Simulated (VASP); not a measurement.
# SiC (F-43m) in VASP: relaxation of cell and atoms with LDA

Aim: the relaxation of cell and atoms of SiC with LDA.

Program: VASP 6.6.1. These are calculated values, not measurements. Logs are shortened: lines on timing, memory, paths and dates and some standing lists are left out, and cuts for length are marked.

## Step 1: The cell of the first run

Symmetry: F-43m, No. 216, cubic system. The conventional cell has a = 4.354 Å, b = 4.354 Å, c = 4.354 Å, α = 90.00°, β = 90.00°, γ = 90.00°. Si (site symmetry -43m) has 4 C at 1.89 Å within 2.5 Å. C (site symmetry -43m) has 4 Si at 1.89 Å within 2.5 Å.

## Step 2: Relaxation of cell and atoms, LDA

INCAR reads:

```
  ALGO = Normal
  EDIFF = 1E-7
  EDIFFG = -0.002
  ENCUT = 600
  GGA_COMPAT = F
  IBRION = 2
  ISIF = 3
  ISMEAR = 0
  LASPH = T
  LCHARG = F
  LREAL = F
  LWAVE = F
  NELM = 120
  NELMIN = 4
  NSW = 100
  PREC = Accurate
  SIGMA = 0.02
```

KPOINTS reads:

```
k-points
0
Gamma
  10 10 10
```

POSCAR reads:

```
SiC
1.0
    0.0000000000      2.1769966200      2.1769966200
    2.1769966200      0.0000000000      2.1769966200
    2.1769966200      2.1769966200      0.0000000000
Si C
1 1
Direct
    0.7500000000      0.7500000000      0.7500000000
    0.0000000000      0.0000000000      0.0000000000
```

Potentials or basis: VASP PAW LDA potentials, release 64 (Si, C).

Started as:

```sh
> cat potpaw_LDA.64/Si/POTCAR potpaw_LDA.64/C/POTCAR > POTCAR
> mpirun -np 1 vasp_std > vasp.out
```

OUTCAR:

```text
EDIFF = 1E-7
   EDIFFG = -0.002
   ENCUT = 600
   IBRION = 2
   ISIF = 3
   ISMEAR = 0
   LASPH = T
   LREAL = F
   NELM = 120
   NELMIN = 4
   NSW = 100
   PREC = Accurate

 ion  position               nearest neighbor table
   1  0.750  0.750  0.750-   2 1.89   2 1.89   2 1.89   2 1.89
   2  0.000  0.000  0.000-   1 1.89   1 1.89   1 1.89   1 1.89

  LATTYP: Found a face centered cubic cell.
 ALAT       =     4.3539932400

  Lattice vectors:

 A1 = (   0.0000000000,   2.1769966200,   2.1769966200)
 A2 = (   2.1769966200,   0.0000000000,   2.1769966200)
 A3 = (   2.1769966200,   2.1769966200,   0.0000000000)

Analysis of symmetry for initial positions (statically):
=====================================================================
 Subroutine PRICEL returns:
 Original cell was already a primitive cell.

 Routine SETGRP: Setting up the symmetry group for a
 face centered cubic supercell.

 Subroutine GETGRP returns: Found 24 space group operations
 (whereof 24 operations were pure point group operations)
 out of a pool of 48 trial point group operations.

The static configuration has the point symmetry T_d .

Analysis of symmetry for dynamics (positions and initial velocities):
=====================================================================
 Subroutine PRICEL returns:
 Original cell was already a primitive cell.

 Routine SETGRP: Setting up the symmetry group for a
 face centered cubic supercell.

 Subroutine GETGRP returns: Found 24 space group operations
 (whereof 24 operations were pure point group operations)
 out of a pool of 48 trial point group operations.

The dynamic configuration has the point symmetry T_d .

 Subroutine INISYM returns: Found 24 space group operations
 (whereof 24 operations are pure point group operations),
 and found     1 'primitive' translations

----------------------------------------------------------------------------------------

                                     Primitive cell

  volume of cell :      20.6349

  direct lattice vectors                    reciprocal lattice vectors
     0.000000000  2.176996620  2.176996620    -0.229674220  0.229674220  0.229674220
     2.176996620  0.000000000  2.176996620     0.229674220 -0.229674220  0.229674220
     2.176996620  2.176996620  0.000000000     0.229674220  0.229674220 -0.229674220

  length of vectors
     3.078738145  3.078738145  3.078738145     0.397807418  0.397807418  0.397807418

  position of ions in fractional coordinates (direct lattice)
     0.750000000  0.750000000  0.750000000
     0.000000000  0.000000000  0.000000000

  ion indices of the primitive-cell ions
   primitive index   ion index
                 1           1
                 2           2

----------------------------------------------------------------------------------------

 KPOINTS: k-points

Automatic generation of k-mesh.
 Grid dimensions read from file:
 generate k-points for:   10   10   10

 Generating k-lattice:

  Cartesian coordinates                     Fractional coordinates (reciprocal lattice)
    -0.022967422  0.022967422  0.022967422     0.100000000  0.000000000  0.000000000
     0.022967422 -0.022967422  0.022967422     0.000000000  0.100000000  0.000000000
     0.022967422  0.022967422 -0.022967422     0.000000000  0.000000000  0.100000000

  Length of vectors
     0.039780742  0.039780742  0.039780742

  Shift w.r.t. Gamma in fractional coordinates (k-lattice)
     0.000000000  0.000000000  0.000000000

 Subroutine IBZKPT returns following result:
 ===========================================

 Found     47 irreducible k-points:

 Following reciprocal coordinates:
            Coordinates               Weight
  0.000000  0.000000  0.000000      1.000000
  0.100000  0.000000  0.000000      8.000000
  0.200000  0.000000  0.000000      8.000000
  0.300000  0.000000  0.000000      8.000000
  0.400000  0.000000  0.000000      8.000000
  0.500000  0.000000  0.000000      4.000000
[... 16 lines left out ...]
  0.300000  0.300000  0.000000      6.000000
  0.400000  0.300000  0.000000     24.000000
 [... further k-points ...]
   k-points           NKPTS =     47   k-points in BZ     NKDIM =     47   number of bands    NBANDS=      8
   number of dos      NEDOS =    301   number of ions     NIONS =      2
   total plane-waves  NPLWV =  21952
   dimension x,y,z NGX =    28 NGY =   28 NGZ =   28
   dimension x,y,z NGXF=    56 NGYF=   56 NGZF=   56
   ions per type =               1   1
   NGX,Y,Z   is equivalent  to a cutoff of  15.12, 15.12, 15.12 a.u.
   NGXF,Y,Z  is equivalent  to a cutoff of  30.24, 30.24, 30.24 a.u.
 SYSTEM =  unknown system
   PREC   = accura    normal or accurate (medium, high low for compatibility)
   ISTART =      0    job   : 0-new  1-cont  2-samecut
   ICHARG =      2    charge: 1-file 2-atom 10-const
   ISPIN  =      1    spin polarized calculation?
   LNONCOLLINEAR =      F non collinear calculations
   LSORBIT =      F    spin-orbit coupling
   LASPH  =      T    aspherical Exc in radial PAW
   ENCUT  =  600.0 eV  44.10 Ry    6.64 a.u.   6.15  6.15  6.15*2*pi/ulx,y,z
   NELM   =    120;   NELMIN=  4; NELMDL= -5     # of ELM steps
   EDIFF  = 0.1E-06   stopping-criterion for ELM
   LREAL  =      F    real-space projection
   EDIFFG = -.2E-02   stopping-criterion for IOM
   NSW    =    100    number of steps for IOM
   IBRION =      2    ionic relax: 0-MD 1-quasi-New 2-CG
   NFREE  =      1    steps in history (QN), initial steepest desc. (CG)
   ISIF   =      3    stress and relaxation
   ISYM   =      2    0-nonsym 1-usesym 2-fastsym
   POTIM  = 0.5000    time-step for ionic-motion
   TEBEG  =    0.0;   TEEND  =   0.0 temperature during run
   PSTRESS=    0.0 pullay stress
   NELECT =       8.0000    total number of electrons
   NUPDOWN=      -1.0000    fix difference up-down
   EMIN   =  10.00;   EMAX   =-10.00  energy-range for DOS
   EFERMI =   0.00;   METHOD = LEGACY
   ISMEAR =     0;   SIGMA  =   0.02  broadening in eV -4-tet -1-fermi 0-gaus
   EFERMI_NEDOS =   21; number of points for ismear=-14 and -15
   IALGO  =     38    algorithm
   IMIX   =      4    mixing-type and parameters
     AMIX     =   0.40;   BMIX     =  1.00
     AMIX_MAG =   1.60;   BMIX_MAG =  1.00
  volume/ion in A,a.u.               =      10.32        69.63
  Fermi-wavevector in a.u.,A,eV,Ry     =   1.193723  2.255810 19.387972  1.424976
  Thomas-Fermi vector in A             =   2.329731
   LORBIT       =      0    0 simple, 1 ext, 2 COOP (PROOUT), +10 PAW based schemes
   GGA     = CA    functional components
   LHFCALC =     F    Hartree Fock is set to
   AEXX    =    0.0000 exact exchange contribution
   IVDW    =     0    specifies the selected vdW correction
   LEPSILON=     F    determine dielectric tensor
   LRPA    =     F    only Hartree local field effects (RPA)
 conjugate gradient relaxation of ions
 non-spin polarized calculation
 Gauss-broadening in eV      SIGMA  =   0.02
  energy-cutoff  :      600.00
  volume of cell :       20.63
 maximum number of plane-waves:       701
 NGX is ok and might be reduce to    28

--------------------------------------- Ionic step        1  -------------------------------------------

 number of electron       8.0000000 magnetization

 Free energy of the ion-electron system (eV)
  ---------------------------------------------------
  ext. energy  EPLUGINS =         0.00000000
  ---------------------------------------------------
  free energy    TOTEN  =       -16.64130011 eV

  energy without entropy =      -16.64130011  energy(sigma->0) =      -16.64130011

------------------------ aborting loop because EDIFF is reached ----------------------------------------

  FORCE on cell =-STRESS in cart. coord.  units (eV):
  Direction    XX          YY          ZZ          XY          YZ          ZX
  --------------------------------------------------------------------------------------
  -------------------------------------------------------------------------------------
  Total       -0.4632166     -0.4632166     -0.4632166     -0.0000000      0.0000000      0.0000000
  in kB      -35.9659401    -35.9659401    -35.9659401     -0.0000000      0.0000000      0.0000000
  external PRESSURE =     -35.9659401 kB  Pullay stress =       0.0000000 kB
[... 57 lines left out ...]
  energy  without entropy=      -16.6406200929  energy(sigma->0) =      -16.64062009

--------------------------------------- Ionic step        3  -------------------------------------------

 number of electron       8.0000000 magnetization

 Free energy of the ion-electron system (eV)
  ---------------------------------------------------
  ext. energy  EPLUGINS =         0.00000000
  ---------------------------------------------------
  free energy    TOTEN  =       -16.64508309 eV

  energy without entropy =      -16.64508309  energy(sigma->0) =      -16.64508309

 E-fermi :   8.4413     XC(G=0): -11.6373

 val. band max:        8.2776832128   @ k =   0.0000   0.0000   0.0000
 cond. band min:       9.5667570601   @ k =   0.5000   0.5000   0.0000
 fundamental gap:      1.2890738472
 Fermi energy:         8.4413464288

 k-point     1 :       0.0000    0.0000    0.0000
  band No.  band energies     occupation
      1      -7.1865      2.00000
      2       8.2777      2.00000
      3       8.2777      2.00000
      4       8.2777      2.00000
      5      14.7930      0.00000
      6      15.6018      0.00000
      7      15.6018      0.00000
      8      15.6018      0.00000
[... 243 lines left out ...]
 k-point    24 :       0.4000    0.3000    0.0000
  band No.  band energies     occupation
      1      -3.9738      2.00000
      2       2.7223      2.00000
      3       5.0745      2.00000
      4       5.6158      2.00000
      5      11.0961      0.00000
      6      13.8590      0.00000
      7      19.9649      0.00000
      8      20.2352      0.00000

 [... further k-points ...]

------------------------ aborting loop because EDIFF is reached ----------------------------------------

  FORCE on cell =-STRESS in cart. coord.  units (eV):
  Direction    XX          YY          ZZ          XY          YZ          ZX
  --------------------------------------------------------------------------------------
  -------------------------------------------------------------------------------------
  Total       -0.0015251     -0.0015251     -0.0015251     -0.0000000      0.0000000      0.0000000
  in kB       -0.1203469     -0.1203469     -0.1203469     -0.0000000      0.0000000      0.0000000
  external PRESSURE =      -0.1203469 kB  Pullay stress =       0.0000000 kB
[... 17 lines left out ...]
  FREE ENERGIE OF THE ION-ELECTRON SYSTEM (eV)
  ---------------------------------------------------
  free  energy   TOTEN  =       -16.6450830945 eV

  energy  without entropy=      -16.6450830945  energy(sigma->0) =      -16.64508309

 reached required accuracy - stopping structural energy minimisation
```

Run time: 40 s. Hardware: 1 thread of Intel Xeon (Emerald Rapids), shared host; peak memory 0.14 GiB.

Results:

```
Free energy                           : -16.6451 eV
Relaxed volume                        : 10.15 Å³/atom
Relaxed cell                          : a = 3.062 Å, b = 3.062 Å, c = 3.062 Å, α = 60.00°, β = 60.00°, γ = 60.00°
Space group after relaxing (to 0.1 Å) : F-43m (No. 216)
Energy gained by relaxing             : 1.9 meV/atom
Ionic steps                           : 3
Pressure after relaxing               : 0.0 GPa
Band gap on the k mesh                : 1.29 eV (least direct gap 4.52 eV)
```

Step by step:
| step | energy change (eV) | largest force (eV/Å) | pressure (GPa) | volume (Å³) |
| --- | --- | --- | --- | --- |
| 1 | 0.0000 | 0.0000 | -3.60 | 20.63 |
| 2 | 0.0007 | 0.0000 | 4.13 | 19.95 |
| 3 | -0.0038 | 0.0000 | -0.01 | 20.30 |

Final structure:
```
Si C
1.0
     0.00000    2.16528    2.16528
     2.16528    0.00000    2.16528
     2.16528    2.16528    0.00000
Si C
1 1
Direct
  0.75000 0.75000 0.75000
  0.00000 0.00000 0.00000
```

Levels at points of the mesh, in eV from the valence-band top:
```
           k point  band 1  band 2  band 3  band 4  band 5  band 6  band 7  band 8
(0.00, 0.00, 0.00)  -15.46    0.00    0.00    0.00    6.52    7.32    7.32    7.32
(0.50, 0.00, 0.00)  -11.77   -8.66   -1.06   -1.06    5.56    7.21    7.21   10.02
(0.50, 0.50, 0.00)  -10.27   -7.87   -3.23   -3.23    1.29    4.26   14.05   14.05
```

A k mesh can miss the band edges.
